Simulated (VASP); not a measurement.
# FeS2 (Pa-3) in VASP: single point with PBE

Aim: the single point of FeS2 with PBE.

All numbers are computed with VASP 6.6.1; they aren't measurements. Logs are shortened: lines on timing, memory, paths and dates and some standing lists are left out, and cuts for length are marked.

## (1) The cell of the first run

Symmetry: Pa-3, No. 205, cubic system. The conventional cell has a = 5.404 Å, b = 5.404 Å, c = 5.404 Å, α = 90.00°, β = 90.00°, γ = 90.00°. Within 3.0 Å of Fe (site symmetry -3) lie 6 S at 2.25 Å. S (site symmetry 3) has 1 S at 2.20 Å and 3 Fe at 2.25 Å within 2.9 Å.

## (2) Single point, PBE, collinear spin, ferromagnetic start

File INCAR:

```
ALGO = Normal ; EDIFF = 1E-6
ENCUT = 600 ; GGA = PE
GGA_COMPAT = False ; ISIF = 2
ISMEAR = 0 ; ISPIN = 2
LASPH = True ; LCHARG = True
LELF = True ; LMAXMIX = 4
LORBIT = 11 ; LREAL = False
LVHAR = True ; LWAVE = False
MAGMOM = 4 4 4 4 0 0 0 0 0 0 0 0 ; NBANDS = 56
NELM = 200 ; PREC = Accurate
SIGMA = 0.05
```

File KPOINTS:

```
k-points
0
Gamma
  4 4 4
```

File POSCAR:

```
FeS2
1.0
    5.4039013155      0.0000000000      0.0000000000
    0.0000000000      5.4039013155      0.0000000000
    0.0000000000      0.0000000000      5.4039013155
Fe S
4 8
Direct
    0.0000000000      0.0000000000      0.0000000000
    0.5000000000      0.0000000000      0.5000000000
    0.5000000000      0.5000000000      0.0000000000
    0.0000000000      0.5000000000      0.5000000000
    0.3826976550      0.3826976550      0.3826976550
    0.1173023450      0.6173023450      0.8826976550
    0.8826976550      0.1173023450      0.6173023450
    0.6173023450      0.8826976550      0.1173023450
    0.6173023450      0.6173023450      0.6173023450
    0.8826976550      0.3826976550      0.1173023450
    0.1173023450      0.8826976550      0.3826976550
    0.3826976550      0.1173023450      0.8826976550
```

Potentials or basis: VASP PAW PBE potentials, release 64 (Fe, S).

Launch:

```sh
> cat potpaw_PBE.64/Fe/POTCAR potpaw_PBE.64/S/POTCAR > POTCAR
> mpirun -np 1 vasp_std > vasp.out
```

OUTCAR:

```text
EDIFF = 1E-6
   ENCUT = 600
   GGA = PE
   ISIF = 2
   ISMEAR = 0
   ISPIN = 2
   LASPH = True
   LORBIT = 11
   LREAL = False
   NELM = 200
   PREC = Accurate

 ion  position               nearest neighbor table
   1  0.000  0.000  0.000-   6 2.25   7 2.25   8 2.25  10 2.25  11 2.25  12 2.25
   2  0.500  0.000  0.500-   5 2.25   7 2.25   8 2.25   9 2.25  11 2.25  12 2.25
   3  0.500  0.500  0.000-   5 2.25   6 2.25   8 2.25   9 2.25  10 2.25  12 2.25
   4  0.000  0.500  0.500-   5 2.25   6 2.25   7 2.25   9 2.25  10 2.25  11 2.25
   5  0.383  0.383  0.383-   9 2.20   3 2.25   4 2.25   2 2.25
   6  0.117  0.617  0.883-  10 2.20   3 2.25   4 2.25   1 2.25
   7  0.883  0.117  0.617-  11 2.20   2 2.25   4 2.25   1 2.25
   8  0.617  0.883  0.117-  12 2.20   2 2.25   3 2.25   1 2.25
   9  0.617  0.617  0.617-   5 2.20   3 2.25   4 2.25   2 2.25
  10  0.883  0.383  0.117-   6 2.20   3 2.25   4 2.25   1 2.25
  11  0.117  0.883  0.383-   7 2.20   2 2.25   4 2.25   1 2.25
  12  0.383  0.117  0.883-   8 2.20   2 2.25   3 2.25   1 2.25

  LATTYP: Found a simple cubic cell.
 ALAT       =     5.4039013155

  Lattice vectors:

 A1 = (   5.4039013155,   0.0000000000,   0.0000000000)
 A2 = (   0.0000000000,   5.4039013155,   0.0000000000)
 A3 = (   0.0000000000,   0.0000000000,   5.4039013155)

Analysis of symmetry for initial positions (statically):
=====================================================================
 Subroutine PRICEL returns:
 Original cell was already a primitive cell.

 Routine SETGRP: Setting up the symmetry group for a
 simple cubic supercell.

 Subroutine GETGRP returns: Found 24 space group operations
 (whereof  6 operations were pure point group operations)
 out of a pool of 48 trial point group operations.

The static configuration has the point symmetry S_6 .
 The point group associated with its full space group is T_h .

Analysis of symmetry for dynamics (positions and initial velocities):
=====================================================================
 Subroutine PRICEL returns:
 Original cell was already a primitive cell.

 Routine SETGRP: Setting up the symmetry group for a
 simple cubic supercell.

 Subroutine GETGRP returns: Found 24 space group operations
 (whereof  6 operations were pure point group operations)
 out of a pool of 48 trial point group operations.

The dynamic configuration has the point symmetry S_6 .
 The point group associated with its full space group is T_h .

Analysis of structural, dynamic, and magnetic symmetry:
=====================================================================
 Subroutine PRICEL returns:
 Original cell was already a primitive cell.

 Routine SETGRP: Setting up the symmetry group for a
 simple cubic supercell.

 Subroutine GETGRP returns: Found 24 space group operations
 (whereof  6 operations were pure point group operations)
 out of a pool of 48 trial point group operations.

The overall configuration has the point symmetry S_6 .
 The point group associated with its full space group is T_h .

 Subroutine INISYM returns: Found 24 space group operations
 (whereof  6 operations are pure point group operations),
 and found     1 'primitive' translations

----------------------------------------------------------------------------------------

                                     Primitive cell

  volume of cell :     157.8055

  direct lattice vectors                    reciprocal lattice vectors
     5.403901315  0.000000000  0.000000000     0.185051492  0.000000000  0.000000000
     0.000000000  5.403901315  0.000000000     0.000000000  0.185051492  0.000000000
     0.000000000  0.000000000  5.403901315     0.000000000  0.000000000  0.185051492

  length of vectors
     5.403901315  5.403901315  5.403901315     0.185051492  0.185051492  0.185051492

  position of ions in fractional coordinates (direct lattice)
[... 79 lines left out ...]
   ISPIN  =      2    spin polarized calculation?
   LNONCOLLINEAR =      F non collinear calculations
   LSORBIT =      F    spin-orbit coupling
   LASPH  =      T    aspherical Exc in radial PAW
   ENCUT  =  600.0 eV  44.10 Ry    6.64 a.u.  10.79 10.79 10.79*2*pi/ulx,y,z
   NELM   =    200;   NELMIN=  2; NELMDL= -5     # of ELM steps
   EDIFF  = 0.1E-05   stopping-criterion for ELM
   LREAL  =      F    real-space projection
   EDIFFG = 0.1E-04   stopping-criterion for IOM
   NSW    =      0    number of steps for IOM
   IBRION =     -1    ionic relax: 0-MD 1-quasi-New 2-CG
   NFREE  =      0    steps in history (QN), initial steepest desc. (CG)
   ISIF   =      2    stress and relaxation
   ISYM   =      2    0-nonsym 1-usesym 2-fastsym
   POTIM  = 0.5000    time-step for ionic-motion
   TEBEG  =    0.0;   TEEND  =   0.0 temperature during run
   PSTRESS=    0.0 pullay stress
   NELECT =      80.0000    total number of electrons
   NUPDOWN=      -1.0000    fix difference up-down
   EMIN   =  10.00;   EMAX   =-10.00  energy-range for DOS
   EFERMI =   0.00;   METHOD = LEGACY
   ISMEAR =     0;   SIGMA  =   0.05  broadening in eV -4-tet -1-fermi 0-gaus
   EFERMI_NEDOS =   21; number of points for ismear=-14 and -15
   IALGO  =     38    algorithm
   IMIX   =      4    mixing-type and parameters
     AMIX     =   0.40;   BMIX     =  1.00
     AMIX_MAG =   1.60;   BMIX_MAG =  1.00
  volume/ion in A,a.u.               =      13.15        88.74
  Fermi-wavevector in a.u.,A,eV,Ry     =   1.305361  2.466775 23.183896  1.703968
  Thomas-Fermi vector in A             =   2.436236
   LORBIT       =     11    0 simple, 1 ext, 2 COOP (PROOUT), +10 PAW based schemes
   GGA     = PE    functional components
   LHFCALC =     F    Hartree Fock is set to
   AEXX    =    0.0000 exact exchange contribution
   IVDW    =     0    specifies the selected vdW correction
   LEPSILON=     F    determine dielectric tensor
   LRPA    =     F    only Hartree local field effects (RPA)
 spin polarized calculation
 Gauss-broadening in eV      SIGMA  =   0.05
  energy-cutoff  :      600.00
  volume of cell :      157.81
 maximum number of plane-waves:      5294
 NGX is ok and might be reduce to    48

 number of electron      80.0000002 magnetization      -0.1976104

 number of electron      80.0000002 magnetization       0.0015219

 Free energy of the ion-electron system (eV)
  ---------------------------------------------------
  ext. energy  EPLUGINS =         0.00000000
  ---------------------------------------------------
  free energy    TOTEN  =       -72.11748718 eV

  energy without entropy =      -72.11748718  energy(sigma->0) =      -72.11748718

 E-fermi :   8.1134     XC(G=0): -11.9321

 val. band max:        7.8940401783   @ k =   0.5000   0.0000   0.0000
 cond. band min:       8.3185873658   @ k =   0.0000   0.0000   0.0000
 fundamental gap:      0.4245471875
 Fermi energy:         8.1133713832

 spin component 1

 k-point     1 :       0.0000    0.0000    0.0000
  band No.  band energies     occupation
      1      -8.8772      1.00000
      2      -6.6464      1.00000
      3      -6.6464      1.00000
      4      -6.6464      1.00000
      5      -4.4589      1.00000
      6      -4.4589      1.00000
[... 594 lines left out ...]
     51      11.0418      0.00000
     52      11.0418      0.00000
 Fermi energy:         8.1133713832

 spin component 2

 k-point     1 :       0.0000    0.0000    0.0000
  band No.  band energies     occupation
      1      -8.8771      1.00000
      2      -6.6463      1.00000
      3      -6.6463      1.00000
      4      -6.6463      1.00000
      5      -4.4588      1.00000
      6      -4.4588      1.00000
[... 594 lines left out ...]
     51      11.0419      0.00000
     52      11.0419      0.00000
 [bands above 52 left out]

------------------------ aborting loop because EDIFF is reached ----------------------------------------

  FORCE on cell =-STRESS in cart. coord.  units (eV):
  Direction    XX          YY          ZZ          XY          YZ          ZX
  --------------------------------------------------------------------------------------
  -------------------------------------------------------------------------------------
  Total        0.0787289      0.0787289      0.0787289     -0.0000000     -0.0000000     -0.0000000
  in kB        0.7993236      0.7993236      0.7993236     -0.0000000     -0.0000000     -0.0000000
  external PRESSURE =       0.7993236 kB  Pullay stress =       0.0000000 kB

 VOLUME and BASIS-vectors are now :
 -----------------------------------------------------------------------------
  energy-cutoff  :      600.00
  volume of cell :      157.81
      direct lattice vectors                 reciprocal lattice vectors
     5.403901315  0.000000000  0.000000000     0.185051492  0.000000000  0.000000000
     0.000000000  5.403901315  0.000000000     0.000000000  0.185051492  0.000000000
     0.000000000  0.000000000  5.403901315     0.000000000  0.000000000  0.185051492

 POSITION                                       TOTAL-FORCE (eV/Angst)
 -----------------------------------------------------------------------------------
      0.00000      0.00000      0.00000        -0.000000     -0.000000      0.000000
      2.70195      0.00000      2.70195        -0.000000     -0.000000      0.000000
      2.70195      2.70195      0.00000        -0.000000     -0.000000      0.000000
      0.00000      2.70195      2.70195        -0.000000     -0.000000      0.000000
      2.06806      2.06806      2.06806         0.043767      0.043767      0.043767
      0.63389      3.33584      4.77001        -0.043767     -0.043767      0.043767
      4.77001      0.63389      3.33584         0.043767     -0.043767     -0.043767
      3.33584      4.77001      0.63389        -0.043767      0.043767     -0.043767
      3.33584      3.33584      3.33584        -0.043767     -0.043767     -0.043767
      4.77001      2.06806      0.63389         0.043767      0.043767     -0.043767
      0.63389      4.77001      2.06806        -0.043767      0.043767      0.043767
      2.06806      0.63389      4.77001         0.043767     -0.043767      0.043767
 -----------------------------------------------------------------------------------
    total drift:                               -0.000000     -0.000000     -0.000000

  FREE ENERGIE OF THE ION-ELECTRON SYSTEM (eV)
  ---------------------------------------------------
  free  energy   TOTEN  =       -72.1174871806 eV

  energy  without entropy=      -72.1174871806  energy(sigma->0) =      -72.11748718

 total charge

# of ion       s       p       d       tot
------------------------------------------
    1        0.429   0.639   6.499   7.567
    2        0.429   0.639   6.499   7.567
    3        0.429   0.639   6.499   7.567
    4        0.429   0.639   6.499   7.567
    5        1.349   2.294   0.000   3.643
    6        1.349   2.294   0.000   3.643
    7        1.349   2.294   0.000   3.643
    8        1.349   2.294   0.000   3.643
    9        1.349   2.294   0.000   3.643
   10        1.349   2.294   0.000   3.643
   11        1.349   2.294   0.000   3.643
   12        1.349   2.294   0.000   3.643
--------------------------------------------------
tot         12.504  20.908  25.996  59.408

 magnetization (x)

# of ion       s       p       d       tot
------------------------------------------
    1        0.000   0.000   0.000   0.000
    2        0.000   0.000   0.000   0.000
    3        0.000   0.000   0.000   0.000
    4        0.000   0.000   0.000   0.000
    5       -0.000  -0.000   0.000  -0.000
    6       -0.000  -0.000   0.000  -0.000
    7       -0.000  -0.000   0.000  -0.000
    8       -0.000  -0.000   0.000  -0.000
    9       -0.000  -0.000   0.000  -0.000
   10       -0.000  -0.000   0.000  -0.000
   11       -0.000  -0.000   0.000  -0.000
   12       -0.000  -0.000   0.000  -0.000
--------------------------------------------------
tot         -0.000  -0.000   0.000   0.000
```

Run time: 7.6 min. Hardware: 1 thread of Oxide Virtual Turin-like, shared host; peak memory 0.45 GiB.

What came out:

- Free energy: -72.1175 eV
- Pressure: 0.1 GPa
- Largest force: 0.076 eV/Å
- Band gap on the k mesh: 0.42 eV (least direct gap 0.47 eV)
- Net moment: 0.00 μB per cell
- Valence electrons inside the program's atomic spheres: Fe 7.57; S 3.64

Forces on the atoms (eV/Å):
```
Fe   0.000  0.000  0.000
Fe   0.000  0.000  0.000
Fe   0.000  0.000  0.000
Fe   0.000  0.000  0.000
S    0.044  0.044  0.044
S   -0.044 -0.044  0.044
S    0.044 -0.044 -0.044
S   -0.044  0.044 -0.044
S   -0.044 -0.044 -0.044
S    0.044  0.044 -0.044
S   -0.044  0.044  0.044
S    0.044 -0.044  0.044
```

Caveat: the moments typed at the start vanished in this run. A k mesh can miss the band edges.
